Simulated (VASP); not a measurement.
# K3RuW in VASP: notebook

The runs below take K3RuW through single point, relaxation of cell and atoms, with PBE.

Everything below comes from runs of VASP 6.6.1. Logs are shortened: lines on timing, memory, paths and dates and some standing lists are left out, and cuts for length are marked.

## 1. The cell of the first run

Symmetry: Pm-3m, No. 221, cubic system. The conventional cell has a = 5.670 Å, b = 5.670 Å, c = 5.670 Å, α = 90.00°, β = 90.00°, γ = 90.00°. Within 3.7 Å of K (site symmetry 4/mmm) lie 2 Ru at 2.83 Å. Ru (site symmetry m-3m) has 6 K at 2.83 Å within 3.7 Å. Within 5.3 Å of W (site symmetry m-3m) lie 12 K at 4.01 Å and 8 Ru at 4.91 Å.

The cell was generated, and may not be a known phase.

## 2. Single point, PBE

Contents of INCAR:

```
ALGO = Normal
EDIFF = 1E-6
ENCUT = 500
GGA = PE
GGA_COMPAT = False
ISIF = 2
ISMEAR = 0
LASPH = True
LCHARG = False
LREAL = False
LWAVE = False
NBANDS = 36
NELM = 120
PREC = Accurate
SIGMA = 0.2
```

Contents of KPOINTS:

```
k-points
0
Gamma
  3 3 3
```

Contents of POSCAR:

```
K3RuW
1.0
    5.6698529853      0.0000000000      0.0000000000
    0.0000000000      5.6698529853      0.0000000000
    0.0000000000      0.0000000000      5.6698529853
K Ru W
3 1 1
Direct
    0.0000000000      0.5000000000      0.5000000000
    0.5000000000      0.0000000000      0.5000000000
    0.5000000000      0.5000000000      0.0000000000
    0.5000000000      0.5000000000      0.5000000000
    0.0000000000      0.0000000000      0.0000000000
```

Potentials or basis: VASP PAW PBE potentials, release 64 (K_sv, Ru_pv, W_sv).

On the command line:

```bash
$ cat potpaw_PBE.64/K_sv/POTCAR potpaw_PBE.64/Ru_pv/POTCAR potpaw_PBE.64/W_sv/POTCAR > POTCAR
$ mpirun -np 1 vasp_std > vasp.out
```

OUTCAR:

```text
EDIFF = 1E-6
   ENCUT = 500
   GGA = PE
   ISIF = 2
   ISMEAR = 0
   LASPH = True
   LREAL = False
   NELM = 120
   PREC = Accurate

 ion  position               nearest neighbor table
   1  0.000  0.500  0.500-   4 2.83   4 2.83
   2  0.500  0.000  0.500-   4 2.83   4 2.83
   3  0.500  0.500  0.000-   4 2.83   4 2.83
   4  0.500  0.500  0.500-   1 2.83   2 2.83   3 2.83   3 2.83   2 2.83   1 2.83
   5  0.000  0.000  0.000-

  LATTYP: Found a simple cubic cell.
 ALAT       =     5.6698529853

  Lattice vectors:

 A1 = (   5.6698529853,   0.0000000000,   0.0000000000)
 A2 = (   0.0000000000,   5.6698529853,   0.0000000000)
 A3 = (   0.0000000000,   0.0000000000,   5.6698529853)

Analysis of symmetry for initial positions (statically):
=====================================================================
 Subroutine PRICEL returns:
 Original cell was already a primitive cell.

 Routine SETGRP: Setting up the symmetry group for a
 simple cubic supercell.

 Subroutine GETGRP returns: Found 48 space group operations
 (whereof 48 operations were pure point group operations)
 out of a pool of 48 trial point group operations.

The static configuration has the point symmetry O_h .

Analysis of symmetry for dynamics (positions and initial velocities):
=====================================================================
 Subroutine PRICEL returns:
 Original cell was already a primitive cell.

 Routine SETGRP: Setting up the symmetry group for a
 simple cubic supercell.

 Subroutine GETGRP returns: Found 48 space group operations
 (whereof 48 operations were pure point group operations)
 out of a pool of 48 trial point group operations.

The dynamic configuration has the point symmetry O_h .

 Subroutine INISYM returns: Found 48 space group operations
 (whereof 48 operations are pure point group operations),
 and found     1 'primitive' translations

----------------------------------------------------------------------------------------

                                     Primitive cell

  volume of cell :     182.2701

[... 67 lines left out ...]
   ISPIN  =      1    spin polarized calculation?
   LNONCOLLINEAR =      F non collinear calculations
   LSORBIT =      F    spin-orbit coupling
   LASPH  =      T    aspherical Exc in radial PAW
   ENCUT  =  500.0 eV  36.75 Ry    6.06 a.u.  10.34 10.34 10.34*2*pi/ulx,y,z
   NELM   =    120;   NELMIN=  2; NELMDL= -5     # of ELM steps
   EDIFF  = 0.1E-05   stopping-criterion for ELM
   LREAL  =      F    real-space projection
   EDIFFG = 0.1E-04   stopping-criterion for IOM
   NSW    =      0    number of steps for IOM
   IBRION =     -1    ionic relax: 0-MD 1-quasi-New 2-CG
   NFREE  =      0    steps in history (QN), initial steepest desc. (CG)
   ISIF   =      2    stress and relaxation
   ISYM   =      2    0-nonsym 1-usesym 2-fastsym
   POTIM  = 0.5000    time-step for ionic-motion
   TEBEG  =    0.0;   TEEND  =   0.0 temperature during run
   PSTRESS=    0.0 pullay stress
   NELECT =      55.0000    total number of electrons
   NUPDOWN=      -1.0000    fix difference up-down
   EMIN   =  10.00;   EMAX   =-10.00  energy-range for DOS
   EFERMI =   0.00;   METHOD = LEGACY
   ISMEAR =     0;   SIGMA  =   0.20  broadening in eV -4-tet -1-fermi 0-gaus
   EFERMI_NEDOS =   21; number of points for ismear=-14 and -15
   IALGO  =     38    algorithm
   IMIX   =      4    mixing-type and parameters
     AMIX     =   0.40;   BMIX     =  1.00
     AMIX_MAG =   1.60;   BMIX_MAG =  1.00
  volume/ion in A,a.u.               =      36.45       246.00
  Fermi-wavevector in a.u.,A,eV,Ry     =   1.098055  2.075022 16.404869  1.205724
  Thomas-Fermi vector in A             =   2.234425
   LORBIT       =      0    0 simple, 1 ext, 2 COOP (PROOUT), +10 PAW based schemes
   GGA     = PE    functional components
   LHFCALC =     F    Hartree Fock is set to
   AEXX    =    0.0000 exact exchange contribution
   IVDW    =     0    specifies the selected vdW correction
   LEPSILON=     F    determine dielectric tensor
   LRPA    =     F    only Hartree local field effects (RPA)
 non-spin polarized calculation
 Gauss-broadening in eV      SIGMA  =   0.20
  energy-cutoff  :      500.00
  volume of cell :      182.27
 maximum number of plane-waves:      4653
 NGX is ok and might be reduce to    42
   NGX = 21   NGY = 21   NGZ = 21

 number of electron      55.0000020 magnetization

 Free energy of the ion-electron system (eV)
  ---------------------------------------------------
  ext. energy  EPLUGINS =         0.00000000
  ---------------------------------------------------
  free energy    TOTEN  =       -11.92160877 eV

  energy without entropy =      -11.44152909  energy(sigma->0) =      -11.68156893

 E-fermi :   1.3066     XC(G=0):  -8.0129

 val. band max:        1.2572189513   @ k =   0.3333   0.0000   0.0000
 cond. band min:       1.3118257407   @ k =   0.3333   0.3333   0.3333
 fundamental gap:      0.0546067894
 Fermi energy:         1.3066212866

 k-point     1 :       0.0000    0.0000    0.0000
  band No.  band energies     occupation
      1     -72.8011      2.00000
      2     -39.5234      2.00000
      3     -39.5234      2.00000
      4     -39.5234      2.00000
      5     -36.9620      2.00000
      6     -36.9620      2.00000
[... 145 lines left out ...]
     35       4.5668      0.00000
     36       4.5668      0.00000

------------------------ aborting loop because EDIFF is reached ----------------------------------------

  FORCE on cell =-STRESS in cart. coord.  units (eV):
  Direction    XX          YY          ZZ          XY          YZ          ZX
  --------------------------------------------------------------------------------------
  -------------------------------------------------------------------------------------
  Total        0.9756400      0.9756400      0.9756400      0.0000000      0.0000000      0.0000000
  in kB        8.5760007      8.5760007      8.5760007      0.0000000      0.0000000      0.0000000
  external PRESSURE =       8.5760007 kB  Pullay stress =       0.0000000 kB

 VOLUME and BASIS-vectors are now :
 -----------------------------------------------------------------------------
  energy-cutoff  :      500.00
  volume of cell :      182.27
      direct lattice vectors                 reciprocal lattice vectors
     5.669852985  0.000000000  0.000000000     0.176371416  0.000000000  0.000000000
     0.000000000  5.669852985  0.000000000     0.000000000  0.176371416  0.000000000
     0.000000000  0.000000000  5.669852985     0.000000000  0.000000000  0.176371416

 POSITION                                       TOTAL-FORCE (eV/Angst)
 -----------------------------------------------------------------------------------
      0.00000      2.83493      2.83493         0.000000      0.000000      0.000000
      2.83493      0.00000      2.83493         0.000000      0.000000      0.000000
      2.83493      2.83493      0.00000         0.000000      0.000000      0.000000
      2.83493      2.83493      2.83493         0.000000      0.000000      0.000000
      0.00000      0.00000      0.00000         0.000000      0.000000      0.000000
 -----------------------------------------------------------------------------------
    total drift:                                0.000000     -0.000000     -0.000000

  FREE ENERGIE OF THE ION-ELECTRON SYSTEM (eV)
  ---------------------------------------------------
  free  energy   TOTEN  =       -11.9216087716 eV

  energy  without entropy=      -11.4415290885  energy(sigma->0) =      -11.68156893
```

OSZICAR:

```text
N       E                     dE             d eps       ncg     rms          rms(c)
DAV:   1     0.491049684902E+03    0.49105E+03   -0.26987E+04   312   0.137E+03
DAV:   2     0.118996616907E+02   -0.47915E+03   -0.46910E+03   304   0.432E+02
DAV:   3    -0.176474907426E+02   -0.29547E+02   -0.28996E+02   488   0.885E+01
[... 15 lines left out ...]
DAV:  19    -0.119217337176E+02    0.46542E-03   -0.86275E-04   304   0.437E-02    0.176E-01
DAV:  20    -0.119216248240E+02    0.10889E-03   -0.15496E-04   304   0.216E-02    0.706E-02
DAV:  21    -0.119216092377E+02    0.15586E-04   -0.33131E-05   312   0.900E-03    0.206E-02
DAV:  22    -0.119216085212E+02    0.71657E-06   -0.10265E-05   208   0.494E-03    0.104E-02
DAV:  23    -0.119216087716E+02   -0.25043E-06   -0.26622E-07   168   0.249E-03
   1 F= -.11921609E+02 E0= -.11681569E+02  d E =-.480080E+00
```

Wall time 25 s (1 thread of Intel Xeon 6975P-C (Granite Rapids), shared host); peak memory 0.26 GiB.

Results:

```yaml
Free_energy: -11.9216 eV
Pressure: 0.9 GPa
Band_gap_on_the_k_mesh: zero (an odd number of electrons rules out a gap without spin polarisation)
```

Caveat: the k points lie up to 0.37 Å⁻¹ apart, too coarse for converged energies and pressures of a metal; spin-orbit coupling is left out, which moves the levels of the heavy elements.

## 3. Single point, PBE

This run uses another cell than the first one, of 37.16 Å³/atom.

Contents of INCAR:

```
  ALGO = Normal
  EDIFF = 1E-6
  ENCUT = 500
  GGA = PE
  GGA_COMPAT = False
  ISIF = 2
  ISMEAR = 0
  LASPH = True
  LCHARG = True
  LELF = True
  LREAL = False
  LVHAR = True
  LWAVE = False
  NBANDS = 36
  NELM = 120
  PREC = Accurate
  SIGMA = 0.2
```

KPOINTS is that of step 2.

Contents of POSCAR:

```
K3RuW
1.0
    5.7060914918      0.0000000000      0.0000000000
    0.0000000000      5.7060914918      0.0000000000
    0.0000000000      0.0000000000      5.7060914918
K Ru W
3 1 1
Direct
    0.5000000000      0.0000000000      0.0000000000
    0.0000000000      0.5000000000      0.0000000000
    0.0000000000      0.0000000000      0.5000000000
    0.0000000000      0.0000000000      0.0000000000
    0.5000000000      0.5000000000      0.5000000000
```

Potentials or basis: VASP PAW PBE potentials, release 64 (K_sv, Ru_pv, W_sv).

On the command line:

```bash
$ cat potpaw_PBE.64/K_sv/POTCAR potpaw_PBE.64/Ru_pv/POTCAR potpaw_PBE.64/W_sv/POTCAR > POTCAR
$ mpirun -np 1 vasp_std > vasp.out
```

It took 26 s on 1 thread of Intel Xeon 6975P-C (Granite Rapids), shared host; peak memory 0.26 GiB.

The run converged. Its results:

| Item | Value |
| --- | --- |
| Free energy | -11.9396 eV |
| Pressure | 0.7 GPa |
| Band gap on the k mesh | zero (an odd number of electrons rules out a gap without spin polarisation) |

Levels at points of the mesh, in eV from the Fermi level:
```csv
k point,band 23,band 24,band 25,band 26,band 27,band 28,band 29,band 30,band 31,band 32
"(0.00, 0.00, 0.00)",-0.76,-0.66,-0.66,-0.26,-0.26,-0.25,0.14,0.14,0.14,2.46
```

Caveat: the k points lie up to 0.37 Å⁻¹ apart, too coarse for converged energies and pressures of a metal; spin-orbit coupling is left out, which moves the levels of the heavy elements.

## 4. Single point, PBE

This run uses another cell than the first one, of 45.12 Å³/atom.

Contents of INCAR:

```
SYSTEM = K3RuW
PREC = Accurate
ENCUT = 500
EDIFF = 1E-6
ISMEAR = 0
SIGMA = 0.2
LREAL = .FALSE.
LASPH = .TRUE.
NELM = 120
ALGO = Normal
ISIF = 2
LWAVE = .FALSE.
LCHARG = .FALSE.
GGA = PE
NBANDS = 36
GGA_COMPAT = .FALSE.
```

Contents of KPOINTS:

```
regular mesh
0
G
  3 3 3
  0 0 0
```

Contents of POSCAR:

```
K3RuW
1.0
    6.0875107420      0.0000000000      0.0000000000
    0.0000000000      6.0875107420      0.0000000000
    0.0000000000      0.0000000000      6.0875107420
K Ru W
3 1 1
Direct
    0.0000000000      0.5000000000      0.5000000000
    0.5000000000      0.0000000000      0.5000000000
    0.5000000000      0.5000000000      0.0000000000
    0.0000000000      0.0000000000      0.0000000000
    0.5000000000      0.5000000000      0.5000000000
```

On the command line:

```bash
$ cat potpaw_PBE.64/K_sv/POTCAR potpaw_PBE.64/Ru_pv/POTCAR potpaw_PBE.64/W_sv/POTCAR > POTCAR
$ mpirun -np 1 vasp_std > vasp.out
```

Wall time 29 s (1 thread of Intel Xeon 6975P-C (Granite Rapids), shared host); peak memory 0.32 GiB.

Results (log left out):

| Item | Value |
| --- | --- |
| Free energy | -10.9137 eV |
| Pressure | 0.3 GPa |
| Band gap on the k mesh | zero (an odd number of electrons rules out a gap without spin polarisation) |

Levels at points of the mesh, in eV from the Fermi level:
```
           k point  band 24  band 25  band 26  band 27  band 28  band 29  band 30  band 31  band 32  band 33
(0.00, 0.00, 0.00)    -0.43    -0.39    -0.39    -0.13    -0.13     0.00     0.00     0.00     2.32     2.32
```

Caveat: spin-orbit coupling is left out, which moves the levels of the heavy elements.

(Continued in part 2 of 2.)

The gap in the log of VASP goes by the Fermi energy; the results here count the filled bands.